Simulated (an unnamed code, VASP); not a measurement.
**One calculation of AlN, two programs**

INCAR

```
ALGO     = Normal         # electronic algorithm
EDIFF    = 1E-7           # SCF threshold, eV
ENCUT    = 520            # plane-wave cutoff, eV
GGA      = CA             # functional
ISIF     = 2              # what is computed and relaxed
ISMEAR   = 0              # smearing method
LASPH    = True           # aspherical terms in the spheres
LCHARG   = False          # write CHGCAR
LREAL    = False          # projectors in reciprocal space
LWAVE    = False          # write WAVECAR
NBANDS   = 26             # bands
NELM     = 80             # most SCF steps
PREC     = Accurate       # precision mode
SIGMA    = 0.05           # smearing width, eV
```

The input KPOINTS:

```
k-points
0
Gamma
  8 6 4
```

The input POSCAR:

```
AlN
1.0
   -1.6378403119      2.8368226349      0.0000000000
    0.0000000000      0.0000000000      4.1006264518
    4.9135209358      2.8368226349      0.0000000000
Al N
4 4
Direct
    0.3637958026      0.7500000000      0.1717382386
    1.0000000000      0.7500000000      0.6666666667
    0.0000000000      0.2500000000      0.3333333333
    0.5000000000      0.2500000000      0.8333333333
    0.5000000000      0.2500000000      0.1666666667
    1.0000000000      0.2500000000      0.6666666667
    0.0000000000      0.7500000000      0.3333333333
    0.5000000000      0.7500000000      0.8333333333
```

Input for the unnamed code:

```yaml
crystal:
  lattice:
    - [-1.6378403119, 2.8368226349, 0.0]
    - [0.0, 0.0, 4.1006264518]
    - [4.9135209358, 2.8368226349, 0.0]
  atoms:
    - { symbol: Al, position: [0.3637958026, 0.75, 0.1717382386] }
    - { symbol: Al, position: [1.0, 0.75, 0.6666666667] }
    - { symbol: Al, position: [0.0, 0.25, 0.3333333333] }
    - { symbol: Al, position: [0.5, 0.25, 0.8333333333] }
    - { symbol: "N", position: [0.5, 0.25, 0.1666666667] }
    - { symbol: "N", position: [1.0, 0.25, 0.6666666667] }
    - { symbol: "N", position: [0.0, 0.75, 0.3333333333] }
    - { symbol: "N", position: [0.5, 0.75, 0.8333333333] }
basis:
  ecutwfc: 420
kpoints:
  mp_grid: { grid: [8, 6, 4] }
hamiltonian:
  xc: lda
  pseudopotentials: { kind: paw, paw: { folder: soft_1 } }
scf:
  occupations: { method: gaussian, width: 0.05 }
output:
  forces: true
  stress: true
  eigenvalues: true
```

Alike in both runs: task single point; functional LDA; k mesh 8 × 6 × 4; occupations gaussian, width 0.05 eV; no spin polarisation.

```csv
,VASP,unnamed code
version,VASP 6.6.1,unnamed code
potentials or method,"VASP PAW LDA potentials, release 64 (Al, N), cutoff 520 eV","scalar-relativistic, plane waves, PAW"
valence electrons in the cell,32,32
```

```csv
,VASP,unnamed code,unnamed code less VASP
gap on the k mesh at the Fermi level (eV),3.40,3.39,-0.006
least direct gap on the mesh (eV),3.40,3.39,-0.006
pressure (GPa),11.6,10.7,-0.87
"traceless stress, the component that is largest in VASP (GPa)",20.48,19.93,-0.557
rms of the force components (eV/Å),4.063,3.990,-0.0721
```

LDA's correlation is that of Perdew and Zunger in VASP and of Perdew and Wang (1992) in the unnamed code. Atom by atom the forces differ by 0.073 eV/Å (rms over components).

Cost of the runs:

- unnamed code: 12 s of wall time on 2 threads of an Arm Neoverse N1, started by `dft run input.yaml --threads 2 --pin off --max-ram 4096MiB --backend cpu --events-out ev --progress --plain --runs-dir out`.

Each time is that of a single run on a host shared with other jobs, which can slow it. A time includes anything else that the run computed. The unnamed code was a development build. These times show the scale of the cost.
